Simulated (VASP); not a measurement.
Input of a VASP 6.6.1 run:

INCAR

```
SYSTEM = Si2B3
ALGO = Normal
EDIFF = 1E-6
ENCUT = 520
GGA = PE
ISIF = 2
ISMEAR = 0
LASPH = .TRUE.
LCHARG = .FALSE.
LREAL = .FALSE.
LWAVE = .FALSE.
NBANDS = 28
NELM = 80
PREC = Accurate
SIGMA = 0.1
```

Contents of KPOINTS:

```
k-points
0
G
  8 8 12
  0 0 0
```

The input POSCAR:

```
Si2B3
1.0
    5.8470839183      0.0000000000      0.0000000000
    0.0000000000      5.8470839183      0.0000000000
    0.0000000000      0.0000000000      2.9998114316
Si B
4 6
Direct
    0.2848445153      0.7848445153      0.0000000000
    0.2151554847      0.2848445153      0.0000000000
    0.7151554847      0.2151554847      0.0000000000
    0.7848445153      0.7151554847      0.0000000000
    0.0000000000      0.0000000000      0.0000000000
    0.5000000000      0.5000000000      0.0000000000
    0.0962311723      0.5962311723      0.5000000000
    0.4037688277      0.0962311723      0.5000000000
    0.9037688277      0.4037688277      0.5000000000
    0.5962311723      0.9037688277      0.5000000000
```

Potentials or basis: VASP PAW PBE potentials, release 64 (Si, B).

The run is started by

```sh
$ cat potpaw_PBE.64/Si/POTCAR potpaw_PBE.64/B/POTCAR > POTCAR
$ mpirun -np 1 vasp_std > vasp.out
```

Estimate the largest force.

0.018 eV/Å.

Predict the pressure.

0.0 GPa.

Forces on the atoms (eV/Å):
```
Si  -0.001 -0.001  0.000
Si   0.001 -0.001  0.000
Si   0.001  0.001  0.000
Si  -0.001  0.001  0.000
B    0.000  0.000  0.000
B    0.000  0.000  0.000
B    0.013  0.013  0.000
B   -0.013  0.013  0.000
B   -0.013 -0.013  0.000
B    0.013 -0.013  0.000
```

Cost: the PBE single point behind this (10 atoms in its input) took 4.7 min on one MPI rank of virtual AMD Turin. The host was shared, so the time is rough.
